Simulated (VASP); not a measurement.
# ZnS (P3m1) in VASP: further runs, part 2 of 2

VASP 6.6.1.

## Step 3: Relaxation of shape and atoms at fixed volume, PBE (18.35 Å³/atom)

This run uses another cell than the first one, of 18.35 Å³/atom.

INCAR reads:

```
SYSTEM = ZnS
PREC = Accurate
ENCUT = 600
EDIFF = 1E-7
ISMEAR = 0
SIGMA = 0.02
LREAL = Auto
LASPH = .TRUE.
NELM = 60
ALGO = Normal
ISIF = 4
LWAVE = .FALSE.
LCHARG = .FALSE.
GGA = PE
IBRION = 2
NSW = 50
EDIFFG = -0.01
LUSENCCL = .FALSE.
```

KPOINTS reads:

```
regular mesh
0
G
  12 12 1
  0 0 0
```

POSCAR reads:

```
ZnS
1.0
    3.7291889667      0.0000000000      0.0000000000
   -1.8645944834      3.2295723807      0.0000000000
    0.0000000000      0.0000000000     30.4757448814
Zn S
10 10
Direct
    0.0000000000      0.0000000000      0.5999058425
    0.6666666667      0.3333333333      0.2001072080
    0.6666666667      0.3333333333      0.7999338790
    0.3333333333      0.6666666667      0.6998481914
    0.0000000000      0.0000000000      0.3000572848
    0.0000000000      0.0000000000      0.0000852886
    0.3333333333      0.6666666667      0.9000222922
    0.6666666667      0.3333333333      0.4999563038
    0.3333333333      0.6666666667      0.1001806748
    0.3333333333      0.6666666667      0.4000067563
    0.0000000000      0.0000000000      0.0751691226
    0.0000000000      0.0000000000      0.6748624281
    0.3333333333      0.6666666667      0.9749607642
    0.3333333333      0.6666666667      0.4749645709
    0.6666666667      0.3333333333      0.5749143706
    0.3333333333      0.6666666667      0.7748056180
    0.6666666667      0.3333333333      0.2750663361
    0.3333333333      0.6666666667      0.1751194241
    0.0000000000      0.0000000000      0.3750148818
    0.6666666667      0.3333333333      0.8750177322
```

Potentials or basis: VASP PAW PBE potentials, release 64 (Zn, S).

Started as:

```
$ cat potpaw_PBE.64/Zn/POTCAR potpaw_PBE.64/S/POTCAR > POTCAR
$ mpirun -np 1 vasp_std > vasp.out
```

OUTCAR:

```text
SYSTEM = ZnS
   PREC = Accurate
   ENCUT = 600
   EDIFF = 1E-7
   ISMEAR = 0
   LREAL = Auto
   LASPH = .TRUE.
   NELM = 60
   ISIF = 4
   GGA = PE
   IBRION = 2
   NSW = 50
   EDIFFG = -0.01

 ion  position               nearest neighbor table
   1  0.000  0.000  0.600-  15 2.28  15 2.28  15 2.28  12 2.28
   2  0.667  0.333  0.200-  18 2.28  18 2.28  18 2.28  17 2.28
   3  0.667  0.333  0.800-  16 2.29  16 2.29  16 2.29  20 2.29
   4  0.333  0.667  0.700-  12 2.28  12 2.28  12 2.28  16 2.28
   5  0.000  0.000  0.300-  17 2.28  17 2.28  17 2.28  19 2.28
[... 2306 lines left out ...]
  in kB       82.7513580     82.7513580     82.9173702     -0.0000000      0.0000000     -0.0000000
  external PRESSURE =      82.8066954 kB  Pullay stress =       0.0000000 kB

 VOLUME and BASIS-vectors are now :
 -----------------------------------------------------------------------------
  energy-cutoff  :      600.00
  volume of cell :      367.04
      direct lattice vectors                 reciprocal lattice vectors
     3.729173779 -0.000000000  0.000000000     0.268155913  0.154819889 -0.000000000
    -1.864586889  3.229559227 -0.000000000     0.000000000  0.309639777 -0.000000000
     0.000000000  0.000000000 30.475993125    -0.000000000  0.000000000  0.032812712

 POSITION                                       TOTAL-FORCE (eV/Angst)
 -----------------------------------------------------------------------------------
     -1.86459      3.22956     18.28295        -0.000000     -0.000000      0.004558
      1.86459      1.07652      6.09829         0.000000      0.000000     -0.002358
      1.86459      1.07652     24.37918         0.000000     -0.000000     -0.002453
     -0.00000      2.15304     21.32876        -0.000000      0.000000      0.001634
     -1.86459      3.22956      9.14438         0.000000     -0.000000      0.002080
      3.72917     -0.00000      0.00249         0.000000     -0.000000     -0.003925
[... 12 lines left out ...]
      0.00000      0.00000     11.42896         0.000000     -0.000000     -0.002024
      1.86459      1.07652     26.66684        -0.000000      0.000000      0.000994
 -----------------------------------------------------------------------------------
    total drift:                               -0.000009     -0.000003      0.044648

  FREE ENERGIE OF THE ION-ELECTRON SYSTEM (eV)
  ---------------------------------------------------
  free  energy   TOTEN  =       -67.6353947816 eV

  energy  without entropy=      -67.6353947816  energy(sigma->0) =      -67.63539478

 reached required accuracy - stopping structural energy minimisation
```

OSZICAR:

```text
N       E                     dE             d eps       ncg     rms          rms(c)
DAV:   1     0.191148151811E+04    0.19115E+04   -0.86685E+04  4104   0.228E+03
DAV:   2     0.300701518624E+03   -0.16108E+04   -0.15525E+04  4104   0.569E+02
DAV:   3    -0.413443189239E+02   -0.34205E+03   -0.32716E+03  4444   0.211E+02
[... 33 lines left out ...]
       N       E                     dE             d eps       ncg     rms          rms(c)
DAV:   1    -0.676353899271E+02   -0.10683E-04   -0.44991E-03  4252   0.216E-01    0.250E-02
DAV:   2    -0.676353937958E+02   -0.38688E-05   -0.64541E-05  5728   0.797E-02    0.126E-02
DAV:   3    -0.676353944579E+02   -0.66207E-06   -0.15724E-05  5664   0.254E-02    0.947E-03
DAV:   4    -0.676353948742E+02   -0.41636E-06   -0.62781E-06  4688   0.107E-02    0.614E-03
DAV:   5    -0.676353947816E+02    0.92615E-07   -0.18896E-07  3312   0.850E-03
   2 F= -.67635395E+02 E0= -.67635395E+02  d E =-.156222E-04
```

Run time: 11 min. Hardware: 1 × NVIDIA H100 80GB with 1 thread of AMD EPYC 7R13 (Zen 3), shared host; peak memory 1.8 GiB.

Results:

- Free energy: -67.6354 eV
- Energy gained by relaxing: 0.0 meV/atom
- Ionic steps: 2
- Pressure after relaxing: 8.3 GPa
- Largest force after relaxing: 0.005 eV/Å
- Band gap on the k mesh: 2.45 eV

Forces in eV/Å, atoms in the order of the input:
```
Zn   0.000  0.000  0.005
Zn   0.000  0.000 -0.002
Zn   0.000  0.000 -0.002
Zn   0.000  0.000  0.002
Zn   0.000  0.000  0.002
Zn   0.000  0.000 -0.004
Zn   0.000  0.000  0.003
Zn   0.000  0.000  0.002
Zn   0.000  0.000  0.003
Zn   0.000  0.000  0.000
S    0.000  0.000 -0.004
S    0.000  0.000  0.002
S    0.000  0.000 -0.001
S    0.000  0.000 -0.001
S    0.000  0.000  0.001
S    0.000  0.000  0.000
S    0.000  0.000 -0.003
S    0.000  0.000 -0.001
S    0.000  0.000 -0.002
S    0.000  0.000  0.001
```

Final structure:
```
CELL_PARAMETERS angstrom
3.72917 0.00000 0.00000
-1.86459 3.22956 0.00000
0.00000 0.00000 30.47599
ATOMIC_POSITIONS crystal
Zn 0.00000 0.00000 0.59991
Zn 0.66667 0.33333 0.20010
Zn 0.66667 0.33333 0.79995
Zn 0.33333 0.66667 0.69985
Zn 0.00000 0.00000 0.30005
Zn 0.00000 0.00000 0.00008
Zn 0.33333 0.66667 0.90004
Zn 0.66667 0.33333 0.49996
Zn 0.33333 0.66667 0.10020
Zn 0.33333 0.66667 0.40000
S 0.00000 0.00000 0.07516
S 0.00000 0.00000 0.67487
S 0.33333 0.66667 0.97495
S 0.33333 0.66667 0.47497
S 0.66667 0.33333 0.57492
S 0.33333 0.66667 0.77480
S 0.66667 0.33333 0.27506
S 0.33333 0.66667 0.17511
S 0.00000 0.00000 0.37502
S 0.66667 0.33333 0.87501
```

Levels at points of the mesh, in eV from the valence-band top:
```csv
k point,band 87,band 88,band 89,band 90,band 91,band 92,band 93,band 94
"(0.00, 0.00, 0.00)",-0.11,-0.02,0.00,0.00,2.45,3.06,3.08,3.37
"(0.50, 0.00, 0.00)",-1.15,-1.15,-1.07,-0.98,3.25,3.38,3.54,3.65
```
